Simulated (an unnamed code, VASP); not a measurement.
**C in VASP and in the unnamed code**

File INCAR:

```
SYSTEM = C
PREC = Accurate
ENCUT = 910
EDIFF = 1E-7
ISMEAR = -1
SIGMA = 0.1
LREAL = .False.
LASPH = .True.
NELM = 120
ALGO = Normal
ISIF = 3
LWAVE = .False.
LCHARG = .False.
GGA = PE
IBRION = 2
NSW = 60
EDIFFG = -0.005
GGA_COMPAT = .False.
NELMIN = 4
```

The input KPOINTS:

```
regular mesh
0
Gamma
  24 24 22
  0 0 0
```

Contents of POSCAR:

```
C
1.0
    2.0250204042      0.0000000000      0.0000000000
   -1.0125102021      1.7537191132      0.0000000000
    0.0000000000      0.0000000000      1.9035191800
C
1
Direct
    0.0000000000      0.0000000000      0.0000000000
```

Input for the unnamed code:

```yaml
crystal:
  lattice:
    - [2.0250204042, 0.0, 0.0]
    - [-1.0125102021, 1.7537191132, 0.0]
    - [0.0, 0.0, 1.90351918]
  atoms:
    - { symbol: C, position: [0.0, 0.0, 0.0] }
kpoints:
  mp_grid: { grid: [24, 24, 22] }
scf:
  occupations: { method: fermi_dirac, width: 0.1 }
hamiltonian:
  xc: pbe
  pseudopotentials: { kind: paw }
output:
  forces: true
  stress: true
  write_density: true
  write_potential: true
  elf: true
  volumetric_format: npy
relax:
  f_tol: 0.005
  max_steps: 40
  cell: {}
```

Alike in both runs: task relaxation of cell and atoms; functional PBE; k mesh 24 × 24 × 22; occupations fermi-dirac, width 0.1 eV; no spin polarisation.

```csv
,VASP,unnamed code
version,VASP 6.6.1,unnamed code
potentials or method,"VASP PAW PBE potentials, release 64 (C_h)","PAW with the unnamed code's default frozen-core files, scalar-relativistic"
plane-wave cutoff (eV),910,420
valence electrons in the cell,4,4
```

|  | VASP | unnamed code | unnamed code less VASP |
| --- | --- | --- | --- |
| relaxed volume (Å³/atom) | 5.57 | 5.66 | +0.088 |
| relaxed cell length with the largest relative difference (Å) | 2.010 | 2.041 | +0.0312 |

Noted on VASP's run: the cutoff is short for stress, so the pressure is rough; the volume moved by over 15 %.

How long it took:

- unnamed code: 22 s of wall time on 1 thread of an Intel Xeon Platinum 8488C (Sapphire Rapids), started by `dft run input.yaml --threads 1 --pin off --max-ram 2048MiB --backend cpu --events-out ev --progress --plain --runs-dir out`.

Each run was timed once on a shared host, so it is rough. The unnamed code's time covers its whole relaxation, of 12 steps. The unnamed code was a development build. These times show the scale of the cost.
